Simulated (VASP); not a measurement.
Here is a VASP 6.6.1 calculation.

Contents of INCAR:

```
PREC = Accurate ; ENCUT = 520
EDIFF = 1E-7 ; ISMEAR = -1
SIGMA = 0.1 ; LREAL = False
LASPH = True ; NELM = 100
ALGO = Normal ; ISIF = 2
LWAVE = False ; LCHARG = True
GGA = PE ; LELF = True
LVHAR = True ; NBANDS = 25
```

File KPOINTS:

```
Automatic mesh
0
Gamma
  10 10 15
```

The input POSCAR:

```
Cr
1.0
    4.1764951678      0.0000000000      0.0000000000
   -2.0882475839      3.6169509141      0.0000000000
    0.0000000000      0.0000000000      2.2594714175
Cr
3
Direct
    1.0000000000      0.0000000000      0.0000000000
    0.3333333333      0.6666666667      0.5000000000
    0.6666666667      0.3333333333      0.5000000000
```

Potentials or basis: VASP PAW PBE potentials, release 64 (Cr_pv).

Run with:

```sh
$ cat potpaw_PBE.64/Cr_pv/POTCAR > POTCAR
$ mpirun -np 1 vasp_std > vasp.out
```

Task: What does it give for the pressure?

Result: 10.2 GPa.

Task: What does it give for the band gap on the k mesh?

Result: Zero (bands 18 and 19 overlap by 0.85 eV).

Stress tensor (GPa, compression positive):
```
 9.72  0.00  0.00
 0.00  9.72  0.00
 0.00  0.00 11.22
```

Caveat: the cell stands under pressure; the run has no spin polarisation. Spin polarisation is off, so any magnetic state and its effect on volume and gap are missing.

The PBE single point behind this (3 atoms in its input) needed 2.5 min on one MPI rank of Intel Xeon 8259CL. The host was shared, so the time is rough.
